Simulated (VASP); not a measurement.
Wanted: the native input for a VASP 6.6.1 run.

```yaml
Task: G0W0 quasiparticle levels
Functional: PBE
Potentials_or_basis: VASP PAW PBE potentials, release 64 (Li_GW, H_GW)
Cutoff: 500 eV
k_mesh: 6 × 6 × 6
Occupations: gaussian, width 0.01 eV
Spin: no spin polarisation
Dipole_correction: no
GW_scheme: G0W0
GW_iterations: 1
Cutoff_of_the_response_function: 200
Frequency_points: 96
Empty_bands: 118
Further_INCAR_settings: ALGO = EVGW0; EDIFF = 1e-08; NBANDS = 119
```

LiH:

```
CELL_PARAMETERS angstrom
0.00000 1.99847 1.99847
1.99847 0.00000 1.99847
1.99847 1.99847 0.00000
ATOMIC_POSITIONS crystal
Li 0.00000 0.00000 0.00000
H 0.50000 0.50000 0.50000
```

One way to write it, as run:

POSCAR

```
LiH
1.0
    0.0000000000      1.9984726919      1.9984726919
    1.9984726919      0.0000000000      1.9984726919
    1.9984726919      1.9984726919      0.0000000000
Li H
1 1
Direct
    0.0000000000      0.0000000000      0.0000000000
    0.5000000000      0.5000000000      0.5000000000
```

INCAR.step1

```
SYSTEM = LiH
PREC = Accurate ; ENCUT = 500
EDIFF = 1E-8 ; ISMEAR = 0
SIGMA = 0.01 ; LREAL = .FALSE.
LASPH = .TRUE. ; NELM = 100
ALGO = Normal ; LWAVE = .TRUE.
LCHARG = .FALSE. ; GGA = PE
```

INCAR.step2

```
SYSTEM = LiH
PREC = Accurate ; ENCUT = 500
EDIFF = 1E-8 ; ISMEAR = 0
SIGMA = 0.01 ; LREAL = .FALSE.
LASPH = .TRUE. ; NELM = 1
ALGO = Exact ; LWAVE = .TRUE.
LCHARG = .FALSE. ; GGA = PE
NBANDS = 119 ; LOPTICS = .TRUE.
ISTART = 1
```

INCAR.step3

```
SYSTEM = LiH
PREC = Accurate ; ENCUT = 500
EDIFF = 1E-8 ; ISMEAR = 0
SIGMA = 0.01 ; LREAL = .FALSE.
LASPH = .TRUE. ; ALGO = EVGW0
LWAVE = .FALSE. ; LCHARG = .FALSE.
GGA = PE ; NELMGW = 1
NBANDS = 119 ; ENCUTGW = 200
NOMEGA = 96 ; PRECFOCK = Fast
ISTART = 1 ; NBANDSGW = 9
OMEGAMAX = 20
```

KPOINTS

```
Automatic mesh
0
G
  6 6 6
  0 0 0
```

Potentials or basis: VASP PAW PBE potentials, release 64 (Li_GW, H_GW).

Command:

```console
$ cat potpaw_PBE.64/Li_GW/POTCAR potpaw_PBE.64/H_GW/POTCAR > POTCAR
$ cp INCAR.step1 INCAR
$ mpirun -np 1 vasp_std > vasp.out
$ cp INCAR.step2 INCAR
$ mpirun -np 1 vasp_std > vasp.out
$ cp INCAR.step3 INCAR
$ mpirun -np 1 vasp_std > vasp.out
```

It gave:

The quasiparticle gap is 4.98 eV. The least direct quasiparticle gap is 4.98 eV and the band gap of the starting levels on the mesh is 2.98 eV. The least direct gap of the starting levels on the mesh is 2.98 eV.

Caveat: the k points lie up to 0.45 Å⁻¹ apart; bands, screening cutoff and mesh are small and nothing is extrapolated, so the quasiparticle values aren't converged.

Run time: 2.6 min on 1 thread of Intel(R) Xeon(R) 6975P-C (Granite Rapids), with other jobs on the host, peak memory 0.4 GiB.
